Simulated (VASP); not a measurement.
**RaTe: single point with PBE**

The system is RaTe.

```xyz
2
Lattice="0.0000 3.6099 3.6099 3.6099 0.0000 3.6099 3.6099 3.6099 0.0000" Properties=species:S:1:pos:R:3 pbc="T T T"
Ra    3.6099    3.6099    3.6099
Te    0.0000    0.0000    0.0000
```

| Property | Result |
| --- | --- |
| Program | VASP 6.6.1 |
| Task | single point |
| Functional | PBE |
| Potentials or basis | VASP PAW PBE potentials, release 64 (Ra_sv, Te) |
| Cutoff | 500 eV |
| k mesh | 6 × 6 × 6 |
| Occupations | gaussian, width 0.05 eV |
| Spin | no spin polarisation |
| Dipole correction | no |
| Further INCAR settings | ALGO = Normal; EDIFF = 1e-06; NBANDS = 15 |

The pressure is 0.5 GPa. The band gap on the k mesh is 1.86 eV (least direct gap 2.08 eV).

Levels at points of the mesh, in eV from the valence-band top:
```
           k point  band 6  band 7  band 8  band 9  band 10  band 11
(0.00, 0.00, 0.00)    0.00    0.00    0.00    2.39     3.32     3.32
(0.50, 0.00, 0.00)   -2.06   -0.91   -0.91    4.21     5.10     5.52
(0.50, 0.50, 0.00)   -0.71   -0.22   -0.22    1.86     4.09     5.09
```

It took 34 s on 1 thread of Intel(R) Xeon(R) Platinum 8259CL CPU @ 2.50GHz (Skylake/Cascade Lake), with other jobs on the host, peak memory 0.25 GiB.

Caveat: spin-orbit coupling is left out, which moves the levels of the heavy elements. A k mesh can miss the band edges.
